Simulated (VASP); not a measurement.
## ZnO: elastic constants with PBEsol

The system is ZnO.

```
Zn O
1.0
     3.13909    0.00000    0.00000
    -1.56954    2.71853    0.00000
     0.00000    0.00000    5.06796
Zn O
2 2
Cartesian
  0.0000 1.8124 2.5346
  1.5695 0.9062 0.0006
  1.5695 0.9062 1.9202
  0.0000 1.8124 4.4542
```

* Program: VASP 6.6.1
* Task: elastic constants
* Functional: PBEsol
* Potentials or basis: VASP PAW PBE potentials, release 64 (Zn, O)
* Cutoff: 600 eV
* k mesh: 8 × 8 × 4
* Occupations: gaussian, width 0.01 eV
* Spin: no spin polarisation
* Dipole correction: no
* Ions in elastic constants: relaxed
* Further INCAR settings: ALGO = Normal; EDIFF = 1e-08; IBRION = 6; POTIM = 0.015; NSW = 1; ISIF = 3

```
Voigt bulk modulus                                      : 213 GPa
Highest phonon frequency at Γ, LO-TO splitting left out : 604 cm⁻¹
```

Phonon frequencies in cm⁻¹ (negative: imaginary):
```tsv
q point	frequencies
(0.000, 0.000, 0.000)	0 0 0 67 67 272 447 466 466 504 504 604
```

Elastic tensor in Voigt notation (GPa, in the Cartesian axes of the cell as first typed):
```
247 202 190   0   0   0
202 247 190   0   0   0
190 190 263   0   0   0
  0   0   0  23   0   0
  0   0   0   0  23   0
  0   0   0   0   0  23
```

Clamped-ion elastic tensor (GPa):
```
383 152 106   0   0   0
152 383 106   0   0   0
106 106 428   0   0   0
  0   0   0  61   0   0
  0   0   0   0  61   0
  0   0   0   0   0 115
```

Wall time 31 min on 1 thread of AMD EPYC 9755 128-Core Processor, with other jobs on the host, peak memory 0.33 GiB.

On the elastic constants: the cell is under a pressure of 16.2 GPa, the mean of the first three numbers on OUTCAR's first "in kB" line. By the convention of its IBRION = 6 tables, VASP leaves the pressure out of the nine constants of the upper-left block (C11, C12, …, C33). The slopes of stress against strain, which give the moduli and decide stability, include it. So 16.2 GPa was added to those nine, and the others, such as C44, are unchanged. That makes C11 247 GPa in place of 231, and the Voigt bulk modulus 213 GPa in place of 197.

Caveat: the cell is under stress, which shifts elastic constants; the PAW data sets were made with another functional, which shifts forces and pressure a little.
